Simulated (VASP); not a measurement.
**BaCrF6: single point with LDA+U**

Crystal: BaCrF6.

```
Ba Cr F
1.0
     3.66400    2.11541    2.37900
    -3.66400    2.11541    2.37900
     0.00000   -4.23082    2.37900
Ba Cr F
1 1 6
Cartesian
  0.0000 0.0000 3.5685
  0.0000 0.0000 0.0000
  -2.3340 1.3475 3.3710
  0.0000 -2.6950 3.3710
  2.3340 1.3475 3.3710
  2.3340 -1.3475 3.7660
  -2.3340 -1.3475 3.7660
  0.0000 2.6950 3.7660
```

| Item | Value |
| --- | --- |
| Program | VASP 6.6.1 |
| Task | single point |
| Functional | LDA |
| Potentials or basis | VASP PAW LDA potentials, release 64 (Ba_sv, Cr_pv, F) |
| Cutoff | 520 eV |
| k mesh | 4 × 4 × 4 |
| Occupations | gaussian, width 0.05 eV |
| Spin | collinear spin, ferromagnetic start |
| Starting moments | [0.0, 1.59, 0.0, 0.01, 0.0, 0.0, 0.0, 0.01] μB |
| Fixed moment | 1.8 μB |
| Hubbard terms | Cr d U = 4.0 eV, J = 0.5 eV |

- Pressure: -3.0 GPa
- Largest force: 0.686 eV/Å
- Net moment: 1.80 μB per cell
- Site moments: Ba -0.00; Cr +1.72; F +0.00, +0.01 (each value once) μB
- Valence electrons inside the program's atomic spheres: Ba 7.78; Cr 10.83; F 6.06

Forces on the atoms (eV/Å):
```
Ba   0.000  0.000  0.000
Cr   0.000  0.000  0.000
F   -0.417  0.198  0.507
F    0.000 -0.310  0.562
F    0.417  0.198  0.507
F    0.417 -0.198 -0.507
F   -0.417 -0.198 -0.507
F    0.000  0.310 -0.562
```

Stress tensor (GPa, compression positive):
```
-5.00  0.00  0.00
 0.00 -4.38  0.33
 0.00  0.33  0.27
```

Eigenvalues of the final occupation matrices:
| site | spin | trace | eigenvalues |
| --- | --- | --- | --- |
| site 2 d | 1 | 2.85 | 0.19 0.37 0.38 0.93 0.98 |
| site 2 d | 2 | 1.14 | 0.10 0.11 0.25 0.34 0.34 |

It took 3 min on 1 thread of AMD EPYC 9R45 96-Core Processor (Zen 5), with other jobs on the host, peak memory 0.28 GiB.

Caveat: the stress differs along the axes, from -5 to 0 GPa; spin-orbit coupling is left out, which moves the levels of the heavy elements; the total moment is fixed, so each spin has its own Fermi level and the state may be an excited one; a cell with one magnetic atom can't hold antiferromagnetic order, which such compounds often take. The state reached can hang on the start; a lower one may exist.
